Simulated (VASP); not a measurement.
Runs of VASP 6.6.1 on TlSbO2. The structure is that of space group R-3m (No. 166), or close to it. The cells are those of the table. 

```csv
level,cell,gap on the mesh (eV),pressure (GPa),largest force (eV/Å)
PBE,"a = 7.020 Å, angles 29.8°, 4 atoms",0.02,-4.8,0.26
PBE,"a = 6.787 Å, angles 30.0°, 4 atoms",none,2.3,0.09
PBE,"a = 6.816 Å, angles 29.8°, 4 atoms",none,(a),0.08
PBE,"a = 6.745 Å, angles 29.8°, 4 atoms",none,5.3,0.17
PBE,"a = 6.953 Å, angles 29.8°, 4 atoms",none,(b),0.15
PBE,"a = 6.885 Å, angles 29.8°, 4 atoms",none,-0.5,0.04
r2SCAN,"a = 6.648 Å, angles 30.0°, 4 atoms",none,6.1,0.15
r2SCAN,"a = 6.718 Å, angles 30.0°, 4 atoms",none,2.5,0.07
```

Alike in all rows: task single point; potentials or basis VASP PAW PBE potentials, release 64 (Tl_d, Sb, O); no spin polarisation; k mesh 8 × 8 × 8; cutoff (eV) 520; smearing fermi-dirac 0.02 eV.

Question: Estimate the missing entries.

Answer: (a) 2.2; (b) -2.8.

Caveats: spin-orbit coupling is left out, which moves the levels of the heavy elements; the cell stands under pressure (at least some runs); the PAW data sets were made with another functional, which shifts forces and pressure a little (at least some runs); the cell stands under tension (at least some runs).

A k mesh can miss the band edges, and the runs leave out spin-orbit coupling on Sb, Tl.

A gap of «none» marks levels without a gap at the run's occupations.

Wall-clock times with 4 atoms in the input: PBE single point (6 runs), 1.8 to 3 min each; r2SCAN single point (2 runs), 9.6 to 9.7 min each. They ran on one MPI rank of Intel Xeon 6975P-C (Granite Rapids). Launch command: `mpirun -np 1 vasp_std > vasp.out`. This isn't a like-for-like benchmark. The hosts were shared with other jobs, which can slow a run.
